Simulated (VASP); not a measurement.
# AgO2 (Pnnm) in VASP: notebook

The runs below take AgO2 through single point, relaxation of cell and atoms, with PBE.

Program: VASP 6.6.1. These are calculated values, not measurements. Logs are shortened: lines on timing, memory, paths and dates and some standing lists are left out, and cuts for length are marked.

**1. The cell of the first run**

Symmetry: Pnnm, No. 58, orthorhombic system. The conventional cell has a = 4.211 Å, b = 5.344 Å, c = 3.520 Å, α = 90.00°, β = 90.00°, γ = 90.00°. Within 3.1 Å of Ag (site symmetry 2/m) lie 6 O at 2.33 to 2.38 Å. O (site symmetry m) has 1 O at 1.39 Å within 1.9 Å.

**2. Single point, PBE**

Input file INCAR:

```
PREC     = Accurate       # precision mode
ENCUT    = 520            # plane-wave cutoff, eV
EDIFF    = 1E-6           # SCF threshold, eV
ISMEAR   = 0              # smearing method
SIGMA    = 0.2            # smearing width, eV
LREAL    = False          # projectors in reciprocal space
LASPH    = True           # aspherical terms in the spheres
NELM     = 60             # most SCF steps
ALGO     = Normal         # electronic algorithm
ISIF     = 2              # what is computed and relaxed
LWAVE    = False          # write WAVECAR
LCHARG   = False          # write CHGCAR
GGA      = PE             # functional
NBANDS   = 32             # bands
```

Input file KPOINTS:

```
regular mesh
0
Gamma
  4 3 5
```

Input file POSCAR:

```
AgO2
1.0
    4.2105945023      0.0000000000      0.0000000000
    0.0000000000      5.3435914828      0.0000000000
    0.0000000000      0.0000000000      3.5202446623
Ag O
2 4
Direct
    0.0000000000      0.0000000000      0.0000000000
    0.5000000000      0.5000000000      0.5000000000
    0.8667906407      0.5771691193      0.0000000000
    0.1332093593      0.4228308807      0.0000000000
    0.3667906407      0.9228308807      0.5000000000
    0.6332093593      0.0771691193      0.5000000000
```

Potentials or basis: VASP PAW PBE potentials, release 64 (Ag, O).

Run with:

```bash
cat potpaw_PBE.64/Ag/POTCAR potpaw_PBE.64/O/POTCAR > POTCAR
mpirun -np 1 vasp_std > vasp.out
```

OUTCAR:

```text
PREC = Accurate
   ENCUT = 520
   EDIFF = 1E-6
   ISMEAR = 0
   LREAL = False
   LASPH = True
   NELM = 60
   ISIF = 2
   GGA = PE

 ion  position               nearest neighbor table
   1  0.000  0.000  0.000-   3 2.33   4 2.33   5 2.38   6 2.38   5 2.38   6 2.38
   2  0.500  0.500  0.500-   5 2.33   6 2.33   3 2.38   4 2.38   3 2.38   4 2.38
   3  0.867  0.577  0.000-   4 1.39   1 2.33   2 2.38   2 2.38
   4  0.133  0.423  0.000-   3 1.39   1 2.33   2 2.38   2 2.38
   5  0.367  0.923  0.500-   6 1.39   2 2.33   1 2.38   1 2.38
   6  0.633  0.077  0.500-   5 1.39   2 2.33   1 2.38   1 2.38

  LATTYP: Found a simple orthorhombic cell.
 ALAT       =     3.5202446623
 B/A-ratio  =     1.1961084829
 C/A-ratio  =     1.5179602543

  Lattice vectors:

 A1 = (   0.0000000000,   0.0000000000,   3.5202446623)
 A2 = (   4.2105945023,   0.0000000000,   0.0000000000)
 A3 = (   0.0000000000,   5.3435914828,   0.0000000000)

Analysis of symmetry for initial positions (statically):
=====================================================================
 Subroutine PRICEL returns:
 Original cell was already a primitive cell.

 Routine SETGRP: Setting up the symmetry group for a
 simple orthorhombic supercell.

 Subroutine GETGRP returns: Found  8 space group operations
 (whereof  4 operations were pure point group operations)
 out of a pool of  8 trial point group operations.

The static configuration has the point symmetry C_2h.
 The point group associated with its full space group is D_2h.

Analysis of symmetry for dynamics (positions and initial velocities):
=====================================================================
 Subroutine PRICEL returns:
 Original cell was already a primitive cell.

 Routine SETGRP: Setting up the symmetry group for a
 simple orthorhombic supercell.

 Subroutine GETGRP returns: Found  8 space group operations
 (whereof  4 operations were pure point group operations)
 out of a pool of  8 trial point group operations.

The dynamic configuration has the point symmetry C_2h.
 The point group associated with its full space group is D_2h.

 Subroutine INISYM returns: Found  8 space group operations
 (whereof  4 operations are pure point group operations),
 and found     1 'primitive' translations

----------------------------------------------------------------------------------------

                                     Primitive cell

  volume of cell :      79.2044

  direct lattice vectors                    reciprocal lattice vectors
     4.210594502  0.000000000  0.000000000     0.237496154  0.000000000  0.000000000
     0.000000000  5.343591483  0.000000000     0.000000000  0.187140054  0.000000000
     0.000000000  0.000000000  3.520244662     0.000000000  0.000000000  0.284071164

  length of vectors
     4.210594502  5.343591483  3.520244662     0.237496154  0.187140054  0.284071164

  position of ions in fractional coordinates (direct lattice)
     0.000000000  0.000000000  0.000000000
     0.500000000  0.500000000  0.500000000
     0.866790641  0.577169119  0.000000000
     0.133209359  0.422830881  0.000000000
     0.366790641  0.922830881  0.500000000
     0.633209359  0.077169119  0.500000000

  ion indices of the primitive-cell ions
   primitive index   ion index
                 1           1
                 2           2
                 3           3
                 4           4
                 5           5
                 6           6

----------------------------------------------------------------------------------------

 KPOINTS: regular mesh

Automatic generation of k-mesh.
 Grid dimensions read from file:
 generate k-points for:    4    3    5

 Generating k-lattice:

  Cartesian coordinates                     Fractional coordinates (reciprocal lattice)
     0.059374038  0.000000000  0.000000000     0.250000000  0.000000000  0.000000000
     0.000000000  0.062380018  0.000000000     0.000000000  0.333333333  0.000000000
     0.000000000  0.000000000  0.056814233     0.000000000  0.000000000  0.200000000

  Length of vectors
     0.059374038  0.062380018  0.056814233

  Shift w.r.t. Gamma in fractional coordinates (k-lattice)
     0.000000000  0.000000000  0.000000000

 Subroutine IBZKPT returns following result:
 ===========================================

 Found     18 irreducible k-points:

 Following reciprocal coordinates:
            Coordinates               Weight
  0.000000  0.000000  0.000000      1.000000
  0.250000  0.000000  0.000000      2.000000
  0.500000  0.000000  0.000000      1.000000
  0.000000  0.333333  0.000000      2.000000
  0.250000  0.333333  0.000000      4.000000
  0.500000  0.333333  0.000000      2.000000
[... 10 lines left out ...]
  0.250000  0.333333  0.400000      8.000000
  0.500000  0.333333  0.400000      4.000000
   k-points           NKPTS =     18   k-points in BZ     NKDIM =     18   number of bands    NBANDS=     32
   number of dos      NEDOS =    301   number of ions     NIONS =      6
   total plane-waves  NPLWV =  35840
   dimension x,y,z NGX =    32 NGY =   40 NGZ =   28
   dimension x,y,z NGXF=    64 NGYF=   80 NGZF=   56
   ions per type =               2   4
   NGX,Y,Z   is equivalent  to a cutoff of  12.63, 12.44, 13.22 a.u.
   NGXF,Y,Z  is equivalent  to a cutoff of  25.27, 24.89, 26.45 a.u.
 SYSTEM =  unknown system
   PREC   = accura    normal or accurate (medium, high low for compatibility)
   ISTART =      0    job   : 0-new  1-cont  2-samecut
   ICHARG =      2    charge: 1-file 2-atom 10-const
   ISPIN  =      1    spin polarized calculation?
   LNONCOLLINEAR =      F non collinear calculations
   LSORBIT =      F    spin-orbit coupling
   LASPH  =      T    aspherical Exc in radial PAW
   ENCUT  =  520.0 eV  38.22 Ry    6.18 a.u.   7.83  9.94  6.55*2*pi/ulx,y,z
   NELM   =     60;   NELMIN=  2; NELMDL= -5     # of ELM steps
   EDIFF  = 0.1E-05   stopping-criterion for ELM
   LREAL  =      F    real-space projection
   EDIFFG = 0.1E-04   stopping-criterion for IOM
   NSW    =      0    number of steps for IOM
   IBRION =     -1    ionic relax: 0-MD 1-quasi-New 2-CG
   NFREE  =      0    steps in history (QN), initial steepest desc. (CG)
   ISIF   =      2    stress and relaxation
   ISYM   =      2    0-nonsym 1-usesym 2-fastsym
   POTIM  = 0.5000    time-step for ionic-motion
   TEBEG  =    0.0;   TEEND  =   0.0 temperature during run
   PSTRESS=    0.0 pullay stress
   NELECT =      46.0000    total number of electrons
   NUPDOWN=      -1.0000    fix difference up-down
   EMIN   =  10.00;   EMAX   =-10.00  energy-range for DOS
   EFERMI =   0.00;   METHOD = LEGACY
   ISMEAR =     0;   SIGMA  =   0.20  broadening in eV -4-tet -1-fermi 0-gaus
   EFERMI_NEDOS =   21; number of points for ismear=-14 and -15
   IALGO  =     38    algorithm
   IMIX   =      4    mixing-type and parameters
     AMIX     =   0.40;   BMIX     =  1.00
     AMIX_MAG =   1.60;   BMIX_MAG =  1.00
  volume/ion in A,a.u.               =      13.20        89.08
  Fermi-wavevector in a.u.,A,eV,Ry     =   1.365875  2.581129 25.383224  1.865614
  Thomas-Fermi vector in A             =   2.492065
   LORBIT       =      0    0 simple, 1 ext, 2 COOP (PROOUT), +10 PAW based schemes
   GGA     = PE    functional components
   LHFCALC =     F    Hartree Fock is set to
   AEXX    =    0.0000 exact exchange contribution
   IVDW    =     0    specifies the selected vdW correction
   LEPSILON=     F    determine dielectric tensor
   LRPA    =     F    only Hartree local field effects (RPA)
 non-spin polarized calculation
 Gauss-broadening in eV      SIGMA  =   0.20
  energy-cutoff  :      520.00
  volume of cell :       79.20
 maximum number of plane-waves:      2148
 NGX is ok and might be reduce to    32
   NGX = 15   NGY = 19   NGZ = 13

 number of electron      45.9999989 magnetization

 Free energy of the ion-electron system (eV)
  ---------------------------------------------------
  ext. energy  EPLUGINS =         0.00000000
  ---------------------------------------------------
  free energy    TOTEN  =       -25.08713921 eV

  energy without entropy =      -24.98493879  energy(sigma->0) =      -25.03603900

 E-fermi :   4.0040     XC(G=0): -10.4816

 val. band max:        4.0016292335   @ k =   0.2500   0.0000   0.4000
 cond. band min:       4.0115760768   @ k =   0.2500   0.3333   0.0000
 fundamental gap:      0.0099468433
 Fermi energy:         4.0039742956

 k-point     1 :       0.0000    0.0000    0.0000
  band No.  band energies     occupation
      1     -19.1883      2.00000
      2     -19.0005      2.00000
      3     -11.2709      2.00000
      4     -11.2065      2.00000
      5      -3.8888      2.00000
      6      -3.7366      2.00000
[... 24 lines left out ...]
     31      14.5003      0.00000
     32      16.6816      0.00000

 k-point     2 :       0.2500    0.0000    0.0000
  band No.  band energies     occupation
      1     -19.1356      2.00000
      2     -19.0015      2.00000
      3     -11.3864      2.00000
      4     -11.3504      2.00000
      5      -3.7943      2.00000
      6      -3.4661      2.00000
[... 24 lines left out ...]
     31      13.8927      0.00000
     32      14.6190      0.00000

 k-point     3 :       0.5000    0.0000    0.0000
  band No.  band energies     occupation
      1     -19.0425      2.00000
      2     -19.0425      2.00000
      3     -11.4940      2.00000
      4     -11.4940      2.00000
      5      -3.4560      2.00000
      6      -3.4560      2.00000
[... 24 lines left out ...]
     31      12.9229      0.00000
     32      12.9229      0.00000

 k-point     4 :       0.0000    0.3333    0.0000
  band No.  band energies     occupation
      1     -19.1309      2.00000
      2     -19.0365      2.00000
      3     -11.3068      2.00000
      4     -11.2721      2.00000
      5      -3.8431      2.00000
      6      -3.7189      2.00000
[... 444 lines left out ...]
     31      14.8591      0.00000
     32      15.1111      0.00000

 k-point    17 :       0.2500    0.3333    0.4000
  band No.  band energies     occupation
      1     -19.0219      2.00000
      2     -19.0011      2.00000
      3     -11.3640      2.00000
      4     -11.3565      2.00000
      5      -3.4844      2.00000
      6      -3.3285      2.00000
[... 24 lines left out ...]
     31      12.9911      0.00000
     32      13.5416      0.00000

 k-point    18 :       0.5000    0.3333    0.4000
  band No.  band energies     occupation
      1     -19.0051      2.00000
      2     -19.0051      2.00000
      3     -11.3891      2.00000
      4     -11.3891      2.00000
      5      -3.4104      2.00000
      6      -3.4104      2.00000
[... 24 lines left out ...]
     31      13.3015      0.00000
     32      13.3015      0.00000

------------------------ aborting loop because EDIFF is reached ----------------------------------------

  FORCE on cell =-STRESS in cart. coord.  units (eV):
  Direction    XX          YY          ZZ          XY          YZ          ZX
  --------------------------------------------------------------------------------------
  -------------------------------------------------------------------------------------
  Total        0.2267821      0.0637609      0.0422666      0.0000000      0.0000000      0.0000000
  in kB        4.5874349      1.2897789      0.8549846      0.0000000      0.0000000      0.0000000
  external PRESSURE =       2.2440661 kB  Pullay stress =       0.0000000 kB

 VOLUME and BASIS-vectors are now :
 -----------------------------------------------------------------------------
  energy-cutoff  :      520.00
  volume of cell :       79.20
      direct lattice vectors                 reciprocal lattice vectors
     4.210594502  0.000000000  0.000000000     0.237496154  0.000000000  0.000000000
     0.000000000  5.343591483  0.000000000     0.000000000  0.187140054  0.000000000
     0.000000000  0.000000000  3.520244662     0.000000000  0.000000000  0.284071164

 POSITION                                       TOTAL-FORCE (eV/Angst)
 -----------------------------------------------------------------------------------
      0.00000      0.00000      0.00000        -0.000000      0.000000      0.000000
      2.10530      2.67180      1.76012        -0.000000      0.000000      0.000000
      3.64970      3.08416      0.00000        -0.200928      0.159023      0.000000
      0.56089      2.25944      0.00000         0.200928     -0.159023      0.000000
      1.54441      4.93123      1.76012        -0.200928     -0.159023      0.000000
      2.66619      0.41236      1.76012         0.200928      0.159023     -0.000000
 -----------------------------------------------------------------------------------
    total drift:                                0.000000      0.000000     -0.000000

  FREE ENERGIE OF THE ION-ELECTRON SYSTEM (eV)
  ---------------------------------------------------
  free  energy   TOTEN  =       -25.0871392101 eV

  energy  without entropy=      -24.9849387906  energy(sigma->0) =      -25.03603900
```

It took 31 s on 1 thread of Intel Xeon Platinum 8259CL at 2.50GHz (Skylake/Cascade Lake), shared host; peak memory 0.19 GiB.

Results:

```
Free energy            : -25.0871 eV
Pressure               : 0.2 GPa
Largest force          : 0.256 eV/Å
Band gap on the k mesh : zero (band 23 reaches 4.70 eV, above the bottom of band 24 at 3.10 eV)
```

Forces in eV/Å, atoms in the order of the input:
```
Ag   0.000  0.000  0.000
Ag   0.000  0.000  0.000
O   -0.201  0.159  0.000
O    0.201 -0.159  0.000
O   -0.201 -0.159  0.000
O    0.201  0.159  0.000
```

Levels at points of the mesh, in eV from the Fermi level:
```tsv
k point	band 19	band 20	band 21	band 22	band 23	band 24	band 25	band 26	band 27	band 28
(0.00, 0.00, 0.00)	-2.90	-2.53	-1.47	0.61	0.62	0.90	2.16	4.25	4.79	6.38
(0.50, 0.00, 0.00)	-1.78	-1.78	-0.90	-0.90	-0.31	-0.31	2.72	2.72	6.67	6.67
```

Caveat: the k points lie up to 0.39 Å⁻¹ apart.

**3. Relaxation of cell and atoms, PBE**

This run uses another cell than the first one, of 12.17 Å³/atom, 0.922 times its volume.

Input file INCAR:

```
SYSTEM = AgO2
PREC = Accurate ; ENCUT = 600
EDIFF = 1E-6 ; ISMEAR = 0
SIGMA = 0.2 ; LREAL = .FALSE.
LASPH = .TRUE. ; NELM = 100
ALGO = Normal ; ISIF = 3
LWAVE = .FALSE. ; LCHARG = .FALSE.
GGA = PE ; IBRION = 2
NSW = 36 ; EDIFFG = -0.08
```

Input file KPOINTS:

```
regular mesh
0
G
  4 3 5
  0 0 0
```

Input file POSCAR:

```
AgO2
1.0
    4.1100000000      0.0000000000      0.0000000000
    0.0000000000      5.3500000000      0.0000000000
    0.0000000000      0.0000000000      3.3200000000
Ag O
2 4
Direct
    0.0000000000      0.0000000000      0.0000000000
    0.5000000000      0.5000000000      0.5000000000
    0.8800000000      0.5850000000      0.0000000000
    0.1200000000      0.4150000000      0.0000000000
    0.3800000000      0.9150000000      0.5000000000
    0.6200000000      0.0850000000      0.5000000000
```

Potentials or basis: VASP PAW PBE potentials, release 64 (Ag, O).

Run with:

```bash
cat potpaw_PBE.64/Ag/POTCAR potpaw_PBE.64/O/POTCAR > POTCAR
mpirun -np 1 vasp_std > vasp.out
```

Run time: 5 min. Hardware: 1 thread of Intel Xeon Platinum 8259CL at 2.50GHz (Skylake/Cascade Lake), shared host; peak memory 0.23 GiB.

It converged, with:

```
Free energy                            : -25.0849 eV
Relaxed volume                         : 13.17 Å³/atom
Relaxed cell                           : a = 4.244 Å, b = 5.307 Å, c = 3.507 Å, α = 90.00°, β = 90.00°, γ = 90.00°
Space group after relaxing (to 0.05 Å) : Pnnm (No. 58)
Energy gained by relaxing              : 49.1 meV/atom
Ionic steps                            : 12
Pressure after relaxing                : -0.3 GPa
Largest force after relaxing           : 0.042 eV/Å
Band gap on the k mesh                 : zero (band 23 reaches 4.71 eV, above the bottom of band 24 at 3.08 eV)
```

Forces in eV/Å, atoms in the order of the input:
```
Ag   0.000  0.000  0.000
Ag   0.000  0.000  0.000
O    0.041  0.009  0.000
O   -0.041 -0.009  0.000
O    0.041 -0.009  0.000
O   -0.041  0.009  0.000
```

Stress tensor (GPa, compression positive):
```
-0.74  0.00  0.00
 0.00 -0.33  0.00
 0.00  0.00  0.32
```

The path:
```tsv
step	energy change (eV)	largest force (eV/Å)	pressure (GPa)	volume (Å³)
1	0.0000	1.9272	10.58	73.00
2	0.4172	2.5387	-9.16	81.81
3	-0.1911	0.6507	1.86	75.75
4	-0.1920	0.5739	2.26	75.59
5	-0.2538	0.3461	0.02	78.00
6	-0.2674	0.1889	-1.35	79.83
7	-0.2737	0.4741	0.73	78.88
8	-0.2754	0.3027	0.05	79.18
9	-0.2846	0.1428	0.24	78.71
10	-0.2879	0.0197	0.42	78.25
11	-0.2903	0.0244	0.24	78.44
12	-0.2948	0.0419	-0.25	79.00
```

Final structure:
```xyz
6
Lattice="4.2441 0.0000 0.0000 0.0000 5.3070 0.0000 0.0000 0.0000 3.5072" Properties=species:S:1:pos:R:3 pbc="T T T"
Ag    4.2441    0.0000    0.0000
Ag    2.1221    2.6535    1.7536
O     3.6781    3.0682    0.0000
O     0.5661    2.2388    0.0000
O     1.5560    4.8922    1.7536
O     2.6881    0.4147    1.7536
```

Levels at points of the mesh, in eV from the Fermi level:
```
           k point  band 21  band 22  band 23  band 24  band 25  band 26
(0.00, 0.00, 0.00)    -1.44     0.59     0.60     0.93     2.20     4.14
(0.50, 0.00, 0.00)    -0.88    -0.88    -0.31    -0.31     2.68     2.68
```

Caveat: the k points lie up to 0.39 Å⁻¹ apart in the final cell; the relaxation stopped at a loose force limit of 0.08 eV/Å, so its end isn't a converged minimum.
